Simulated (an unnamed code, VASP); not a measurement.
# Sc in VASP and in the unnamed code

```xyz
2
Lattice="3.2269 0.0000 0.0000 -1.6135 2.7946 0.0000 0.0000 0.0000 5.0094" Properties=species:S:1:pos:R:3 pbc="T T T"
Sc    0.0000    1.8631    1.2524
Sc    1.6135    0.9315    3.7571
```

Alike in both runs: task single point; functional LDA; k mesh 11 × 11 × 6; occupations gaussian, width 1 eV; no spin polarisation.

|  | VASP | unnamed code |
| --- | --- | --- |
| version | VASP 6.6.1 | unnamed code |
| potentials or method | VASP PAW LDA potentials, release 64 (Sc_sv), cutoff 500 eV | plane waves (420 eV) with PAW, scalar-relativistic |
| valence electrons in the cell | 22 | 22 |

```tsv
	VASP	unnamed code	unnamed code less VASP
pressure (GPa)	2.1	2.0	-0.09
traceless stress, the component that is largest in VASP (GPa)	1.37	1.37	-0.001
```

LDA's correlation is that of Perdew and Zunger in VASP and of Perdew and Wang (1992) in the unnamed code.

Time and hardware:

|  | VASP | unnamed code |
| --- | --- | --- |
| wall time | not given | 1.4 s |
| run on | 1 core | 2 threads |
| processor | Intel Xeon 6975P-C (Granite Rapids) | Arm Neoverse V2 |
| launch command | `mpirun -np 1 vasp_std > vasp.out` | `dft run input.yaml --threads 2 --pin off --max-ram 5120MiB --backend cpu --events-out ev --progress --plain --runs-dir out` |

Each time is that of a single run on a shared host, so it is rough. A run may also have computed things that aren't shown. The unnamed code was a development build.
